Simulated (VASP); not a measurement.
# Y (Im-3m) in VASP: a series of runs

Y is run at these levels: LDA; tasks: single point.

Everything below comes from runs of VASP 6.6.1. Logs are shortened: lines on timing, memory, paths and dates and some standing lists are left out, and cuts for length are marked.

### 1 The cell of the first run

Symmetry: Im-3m, No. 229, cubic system. The conventional cell has a = 3.299 Å, b = 3.299 Å, c = 3.299 Å, α = 90.00°, β = 90.00°, γ = 90.00°. Within 3.8 Å of Y (site symmetry m-3m) lie 14 Y at 2.86 to 3.30 Å.

This isn't the form of Y at room conditions, which is hcp.

### 2 Single point, LDA (17.94 Å³/atom)

The input, INCAR:

```
PREC     = Accurate       # precision mode
ENCUT    = 500            # plane-wave cutoff, eV
EDIFF    = 1E-6           # SCF threshold, eV
ISMEAR   = -1             # smearing method
SIGMA    = 0.05           # smearing width, eV
LREAL    = False          # projectors in reciprocal space
LASPH    = True           # aspherical terms in the spheres
NELM     = 120            # most SCF steps
ALGO     = Normal         # electronic algorithm
ISIF     = 2              # what is computed and relaxed
LWAVE    = False          # write WAVECAR
LCHARG   = False          # write CHGCAR
NBANDS   = 12             # bands
GGA_COMPAT= False
```

The input, KPOINTS:

```
Automatic mesh
0
Gamma
  14 14 14
```

The input, POSCAR:

```
Y
1.0
   -1.6492616208      1.6492616208      1.6492616208
    1.6492616208     -1.6492616208      1.6492616208
    1.6492616208      1.6492616208     -1.6492616208
Y
1
Direct
    0.0000000000      0.0000000000      0.0000000000
```

Potentials or basis: VASP PAW LDA potentials, release 64 (Y_sv).

Started as:

```console
$ cat potpaw_LDA.64/Y_sv/POTCAR > POTCAR
$ mpirun -np 1 vasp_std > vasp.out
```

OUTCAR:

```text
PREC = Accurate
   ENCUT = 500
   EDIFF = 1E-6
   ISMEAR = -1
   LREAL = False
   LASPH = True
   NELM = 120
   ISIF = 2

 ion  position               nearest neighbor table
   1  0.000  0.000  0.000-

  LATTYP: Found a body centered cubic cell.
 ALAT       =     3.2985232416

  Lattice vectors:

 A1 = (  -1.6492616208,   1.6492616208,   1.6492616208)
 A2 = (   1.6492616208,  -1.6492616208,   1.6492616208)
 A3 = (   1.6492616208,   1.6492616208,  -1.6492616208)

Analysis of symmetry for initial positions (statically):
=====================================================================
 Subroutine PRICEL returns:
 Original cell was already a primitive cell.

 Routine SETGRP: Setting up the symmetry group for a
 body centered cubic supercell.

 Subroutine GETGRP returns: Found 48 space group operations
 (whereof 48 operations were pure point group operations)
 out of a pool of 48 trial point group operations.

The static configuration has the point symmetry O_h .

Analysis of symmetry for dynamics (positions and initial velocities):
=====================================================================
 Subroutine PRICEL returns:
 Original cell was already a primitive cell.

 Routine SETGRP: Setting up the symmetry group for a
 body centered cubic supercell.

 Subroutine GETGRP returns: Found 48 space group operations
 (whereof 48 operations were pure point group operations)
 out of a pool of 48 trial point group operations.

The dynamic configuration has the point symmetry O_h .

 Subroutine INISYM returns: Found 48 space group operations
 (whereof 48 operations are pure point group operations),
 and found     1 'primitive' translations

----------------------------------------------------------------------------------------

                                     Primitive cell

  volume of cell :      17.9444

  direct lattice vectors                    reciprocal lattice vectors
    -1.649261621  1.649261621  1.649261621     0.000000000  0.303165971  0.303165971
     1.649261621 -1.649261621  1.649261621     0.303165971  0.000000000  0.303165971
     1.649261621  1.649261621 -1.649261621     0.303165971  0.303165971  0.000000000

  length of vectors
     2.856604922  2.856604922  2.856604922     0.428741427  0.428741427  0.428741427

  position of ions in fractional coordinates (direct lattice)
     0.000000000  0.000000000  0.000000000

  ion indices of the primitive-cell ions
   primitive index   ion index
                 1           1

----------------------------------------------------------------------------------------

 KPOINTS: Automatic mesh

Automatic generation of k-mesh.
 Grid dimensions read from file:
 generate k-points for:   14   14   14

 Generating k-lattice:

  Cartesian coordinates                     Fractional coordinates (reciprocal lattice)
     0.000000000  0.021654712  0.021654712     0.071428571  0.000000000  0.000000000
     0.021654712  0.000000000  0.021654712     0.000000000  0.071428571  0.000000000
     0.021654712  0.021654712  0.000000000     0.000000000  0.000000000  0.071428571

  Length of vectors
     0.030624388  0.030624388  0.030624388

  Shift w.r.t. Gamma in fractional coordinates (k-lattice)
     0.000000000  0.000000000  0.000000000

 Subroutine IBZKPT returns following result:
 ===========================================

 Found    104 irreducible k-points:

 Following reciprocal coordinates:
            Coordinates               Weight
  0.000000  0.000000  0.000000      1.000000
  0.071429  0.000000  0.000000     12.000000
  0.142857  0.000000  0.000000     12.000000
  0.214286  0.000000  0.000000     12.000000
  0.285714  0.000000  0.000000     12.000000
  0.357143  0.000000  0.000000     12.000000
[... 16 lines left out ...]
  0.285714  0.285714  0.000000     24.000000
  0.357143  0.285714  0.000000     24.000000
 [... further k-points ...]
   k-points           NKPTS =    104   k-points in BZ     NKDIM =    104   number of bands    NBANDS=     12
   number of dos      NEDOS =    301   number of ions     NIONS =      1
   total plane-waves  NPLWV =  13824
   dimension x,y,z NGX =    24 NGY =   24 NGZ =   24
   dimension x,y,z NGXF=    48 NGYF=   48 NGZF=   48
   ions per type =               1
   NGX,Y,Z   is equivalent  to a cutoff of  13.97, 13.97, 13.97 a.u.
   NGXF,Y,Z  is equivalent  to a cutoff of  27.93, 27.93, 27.93 a.u.
 SYSTEM =  unknown system
   PREC   = accura    normal or accurate (medium, high low for compatibility)
   ISTART =      0    job   : 0-new  1-cont  2-samecut
   ICHARG =      2    charge: 1-file 2-atom 10-const
   ISPIN  =      1    spin polarized calculation?
   LNONCOLLINEAR =      F non collinear calculations
   LSORBIT =      F    spin-orbit coupling
   LASPH  =      T    aspherical Exc in radial PAW
   ENCUT  =  500.0 eV  36.75 Ry    6.06 a.u.   5.21  5.21  5.21*2*pi/ulx,y,z
   NELM   =    120;   NELMIN=  2; NELMDL= -5     # of ELM steps
   EDIFF  = 0.1E-05   stopping-criterion for ELM
   LREAL  =      F    real-space projection
   EDIFFG = 0.1E-04   stopping-criterion for IOM
   NSW    =      0    number of steps for IOM
   IBRION =     -1    ionic relax: 0-MD 1-quasi-New 2-CG
   NFREE  =      0    steps in history (QN), initial steepest desc. (CG)
   ISIF   =      2    stress and relaxation
   ISYM   =      2    0-nonsym 1-usesym 2-fastsym
   POTIM  = 0.5000    time-step for ionic-motion
   TEBEG  =    0.0;   TEEND  =   0.0 temperature during run
   PSTRESS=    0.0 pullay stress
   NELECT =      11.0000    total number of electrons
   NUPDOWN=      -1.0000    fix difference up-down
   EMIN   =  10.00;   EMAX   =-10.00  energy-range for DOS
   EFERMI =   0.00;   METHOD = LEGACY
   ISMEAR =    -1;   SIGMA  =   0.05  broadening in eV -4-tet -1-fermi 0-gaus
   EFERMI_NEDOS =   21; number of points for ismear=-14 and -15
   IALGO  =     38    algorithm
   IMIX   =      4    mixing-type and parameters
     AMIX     =   0.40;   BMIX     =  1.00
     AMIX_MAG =   1.60;   BMIX_MAG =  1.00
  volume/ion in A,a.u.               =      17.94       121.09
  Fermi-wavevector in a.u.,A,eV,Ry     =   1.390687  2.628018 26.313822  1.934011
  Thomas-Fermi vector in A             =   2.514598
   LORBIT       =      0    0 simple, 1 ext, 2 COOP (PROOUT), +10 PAW based schemes
   GGA     = CA    functional components
   LHFCALC =     F    Hartree Fock is set to
   AEXX    =    0.0000 exact exchange contribution
   IVDW    =     0    specifies the selected vdW correction
   LEPSILON=     F    determine dielectric tensor
   LRPA    =     F    only Hartree local field effects (RPA)
 non-spin polarized calculation
  energy-cutoff  :      500.00
  volume of cell :       17.94
 maximum number of plane-waves:       472
 NGX is ok and might be reduce to    24

 number of electron      11.0000001 magnetization

 Free energy of the ion-electron system (eV)
  ---------------------------------------------------
  ext. energy  EPLUGINS =         0.00000000
  ---------------------------------------------------
  free energy    TOTEN  =        -5.58738706 eV

  energy without entropy =       -5.57280785  energy(sigma->0) =       -5.58009746

 E-fermi :   6.4131     XC(G=0): -12.2921

 val. band max:        6.3924526388   @ k =   0.1429   0.1429   0.1429
 cond. band min:       6.4252469440   @ k =   0.2143   0.2143   0.0714
 fundamental gap:      0.0327943052
 Fermi energy:         6.4130750802

 k-point     1 :       0.0000    0.0000    0.0000
  band No.  band energies     occupation
      1     -35.4298      2.00000
      2     -13.8049      2.00000
      3     -13.8049      2.00000
      4     -13.8049      2.00000
      5       1.7699      2.00000
      6       8.7157      0.00000
      7       8.7157      0.00000
      8       8.7157      0.00000
      9      12.2086      0.00000
     10      12.2086      0.00000
     11      19.1110      0.00000
     12      19.1110      0.00000

 k-point     2 :       0.0714    0.0000    0.0000
  band No.  band energies     occupation
      1     -35.3966      2.00000
      2     -13.9952      2.00000
      3     -13.8561      2.00000
      4     -13.8085      2.00000
      5       2.0574      2.00000
      6       8.5026      0.00000
      7       8.6344      0.00000
      8       8.9841      0.00000
      9      11.8112      0.00000
     10      12.1706      0.00000
     11      19.4188      0.00000
     12      19.5862      0.00000

 k-point     3 :       0.1429    0.0000    0.0000
  band No.  band energies     occupation
      1     -35.3022      2.00000
      2     -14.5030      2.00000
      3     -13.9967      2.00000
      4     -13.8186      2.00000
      5       2.8019      2.00000
      6       7.9722      0.00000
      7       8.3027      0.00000
      8       9.7717      0.00000
      9      11.3457      0.00000
     10      12.1188      0.00000
     11      20.1821      0.00000
     12      20.9013      0.00000
[... 286 lines left out ...]
 k-point    23 :       0.2857    0.2857    0.0000
  band No.  band energies     occupation
      1     -34.6458      2.00000
      2     -16.4143      2.00000
      3     -15.5893      2.00000
      4     -14.2064      2.00000
      5       5.1402      2.00000
      6       6.5909      0.05549
      7       8.0242      0.00000
      8      12.3838      0.00000
      9      13.6528      0.00000
     10      19.0164      0.00000
     11      20.0725      0.00000
     12      22.5672      0.00000

 k-point    24 :       0.3571    0.2857    0.0000
  band No.  band energies     occupation
      1     -34.6220      2.00000
      2     -16.3052      2.00000
      3     -15.8243      2.00000
      4     -14.2218      2.00000
      5       5.1721      2.00000
      6       6.8584      0.00027
      7       7.7897      0.00000
      8      12.7469      0.00000
      9      13.5852      0.00000
     10      18.9311      0.00000
     11      20.5565      0.00000
     12      21.8105      0.00000

 [... further k-points ...]

------------------------ aborting loop because EDIFF is reached ----------------------------------------

  FORCE on cell =-STRESS in cart. coord.  units (eV):
  Direction    XX          YY          ZZ          XY          YZ          ZX
  --------------------------------------------------------------------------------------
  -------------------------------------------------------------------------------------
  Total        5.3036608      5.3036608      5.3036608      0.0000000      0.0000000      0.0000000
  in kB      473.5410897    473.5410897    473.5410897      0.0000000      0.0000000      0.0000000
  external PRESSURE =     473.5410897 kB  Pullay stress =       0.0000000 kB

 VOLUME and BASIS-vectors are now :
 -----------------------------------------------------------------------------
  energy-cutoff  :      500.00
  volume of cell :       17.94
      direct lattice vectors                 reciprocal lattice vectors
    -1.649261621  1.649261621  1.649261621     0.000000000  0.303165971  0.303165971
     1.649261621 -1.649261621  1.649261621     0.303165971  0.000000000  0.303165971
     1.649261621  1.649261621 -1.649261621     0.303165971  0.303165971  0.000000000

 POSITION                                       TOTAL-FORCE (eV/Angst)
 -----------------------------------------------------------------------------------
      0.00000      0.00000      0.00000        -0.000000      0.000000     -0.000000
 -----------------------------------------------------------------------------------
    total drift:                                0.000000     -0.000000     -0.000000

  FREE ENERGIE OF THE ION-ELECTRON SYSTEM (eV)
  ---------------------------------------------------
  free  energy   TOTEN  =        -5.5873870644 eV

  energy  without entropy=       -5.5728078502  energy(sigma->0) =       -5.58009746
```

It took 34 s on 1 thread of Intel Xeon 8259CL, shared host; peak memory 0.13 GiB.

Results:

```
Free energy            : -5.5874 eV
Pressure               : 47.4 GPa
Band gap on the k mesh : zero (an odd number of electrons rules out a gap without spin polarisation)
```

Caveat: the cell stands under pressure.

### 3 Single point, LDA (23.93 Å³/atom)

This run uses another cell than the first one, of 23.93 Å³/atom.

Edit INCAR of step 2 so:

```diff
@@ -11,3 +11,5 @@
 LWAVE    = False          # write WAVECAR
-LCHARG   = False          # write CHGCAR
+LCHARG   = True           # write CHGCAR
+LELF     = True           # ELF
+LVHAR    = True         
 NBANDS   = 12             # bands
```

The input, KPOINTS:

```
regular mesh
0
Gamma
  14 14 14
```

The input, POSCAR:

```
Y
1.0
   -1.8152472954      1.8152472954      1.8152472954
    1.8152472954     -1.8152472954      1.8152472954
    1.8152472954      1.8152472954     -1.8152472954
Y
1
Direct
    0.0000000000      0.0000000000      0.0000000000
```

Potentials or basis: VASP PAW LDA potentials, release 64 (Y_sv).

Started as:

```console
$ cat potpaw_LDA.64/Y_sv/POTCAR > POTCAR
$ mpirun -np 1 vasp_std > vasp.out
```

Wall time 36 s (1 thread of Intel Xeon 8259CL, shared host); peak memory 0.13 GiB.

The run converged. Its results:

- Free energy: -6.6120 eV
- Pressure: 13.4 GPa
- Band gap on the k mesh: zero (an odd number of electrons rules out a gap without spin polarisation)

Levels at points of the mesh, in eV from the Fermi level:
| k point | band 4 | band 5 | band 6 | band 7 | band 8 | band 9 |
| --- | --- | --- | --- | --- | --- | --- |
| (0.00, 0.00, 0.00) | -21.32 | -5.06 | 1.99 | 1.99 | 1.99 | 4.68 |
| (0.50, 0.00, 0.00) | -21.34 | -2.53 | -0.13 | 2.29 | 4.77 | 5.64 |
| (0.50, 0.50, 0.50) | -22.32 | -2.37 | -2.37 | 7.33 | 7.33 | 7.33 |

Caveat: the cell stands under pressure.

### 4 Single point, LDA

This run uses another cell than the first one, of 23.93 Å³/atom.

The input, INCAR:

```
  PREC = Accurate
  ENCUT = 500
  EDIFF = 1E-6
  ISMEAR = -1
  SIGMA = 0.01
  LREAL = False
  LASPH = True
  NELM = 120
  ALGO = Normal
  ISIF = 2
  LWAVE = False
  LCHARG = True
  LELF = True
  LVHAR = True
  NBANDS = 12
  GGA_COMPAT = False
```

The input, KPOINTS:

```
Automatic mesh
0
Gamma
  14 14 14
  0.5 0.5 0.5
```

POSCAR is that of step 3.

Started as:

```console
$ cat potpaw_LDA.64/Y_sv/POTCAR > POTCAR
$ mpirun -np 1 vasp_std > vasp.out
```

Wall time 36 s (1 thread of Intel Xeon 8259CL, shared host); peak memory 0.13 GiB.

It converged, with:

| Quantity | Value |
| --- | --- |
| Free energy | -6.6051 eV |
| Pressure | 13.1 GPa |
| Band gap on the k mesh | zero (an odd number of electrons rules out a gap without spin polarisation) |

Levels at points of the mesh, in eV from the Fermi level:
| k point | band 2 | band 3 | band 4 | band 5 | band 6 | band 7 | band 8 | band 9 |
| --- | --- | --- | --- | --- | --- | --- | --- | --- |
| (0.04, 0.04, 0.04) | -21.45 | -21.33 | -21.33 | -4.77 | 1.80 | 1.80 | 2.32 | 4.50 |

Caveat: the cell stands under pressure.

### 5 Single point, LDA (26.92 Å³/atom)

This run uses another cell than the first one, of 26.92 Å³/atom.

The input, INCAR:

```
PREC     = Accurate       # precision mode
ENCUT    = 500            # plane-wave cutoff, eV
EDIFF    = 1E-6           # SCF threshold, eV
ISMEAR   = -1             # smearing method
SIGMA    = 0.05           # smearing width, eV
LREAL    = F              # projectors in reciprocal space
LASPH    = T              # aspherical terms in the spheres
NELM     = 120            # most SCF steps
ALGO     = Normal         # electronic algorithm
ISIF     = 2              # what is computed and relaxed
LWAVE    = F              # write WAVECAR
LCHARG   = F              # write CHGCAR
NBANDS   = 12             # bands
GGA_COMPAT= F
```

The input, KPOINTS:

```
regular mesh
0
Gamma
  14 14 14
```

The input, POSCAR:

```
Y
1.0
   -1.8879332670      1.8879332670      1.8879332670
    1.8879332670     -1.8879332670      1.8879332670
    1.8879332670      1.8879332670     -1.8879332670
Y
1
Direct
    0.0000000000      0.0000000000      0.0000000000
```

Started as:

```console
$ cat potpaw_LDA.64/Y_sv/POTCAR > POTCAR
$ mpirun -np 1 vasp_std > vasp.out
```

It took 36 s on 1 thread of Intel Xeon 8259CL, shared host; peak memory 0.13 GiB.

It converged, with:

```yaml
Free_energy: -6.7811 eV
Pressure: 5.2 GPa
Band_gap_on_the_k_mesh: zero (an odd number of electrons rules out a gap without spin polarisation)
```

Levels at points of the mesh, in eV from the Fermi level:
```csv
k point,band 3,band 4,band 5,band 6,band 7,band 8
"(0.00, 0.00, 0.00)",-21.76,-21.76,-5.04,1.83,1.83,1.83
"(0.50, 0.00, 0.00)",-22.08,-21.77,-2.33,-0.02,1.61,4.24
"(0.50, 0.50, 0.50)",-22.47,-22.47,-2.00,-2.00,6.48,6.48
```

Caveat: the cell stands under pressure.

### 6 Overview

```csv
cell,k mesh,smearing,gap on the mesh (eV),pressure (GPa)
"a = 2.857 Å, angles 109.5°, 1 atom",14 × 14 × 14,fermi-dirac 0.05 eV,none,47.4
"a = 3.144 Å, angles 109.5°, 1 atom",14 × 14 × 14,fermi-dirac 0.05 eV,none,13.4
"a = 3.144 Å, angles 109.5°, 1 atom","14 × 14 × 14, shifted",fermi-dirac 0.01 eV,none,13.1
"a = 3.270 Å, angles 109.5°, 1 atom",14 × 14 × 14,fermi-dirac 0.05 eV,none,5.2
```

Alike in all rows: task single point; level LDA; potentials or basis VASP PAW LDA potentials, release 64 (Y_sv); no spin polarisation; cutoff (eV) 500.

Caveats: the cell stands under pressure.

Total energies depend on the potentials used, so only differences within one code and one set of settings carry meaning.

The gap in the log of VASP goes by the Fermi energy; the results here count the filled bands.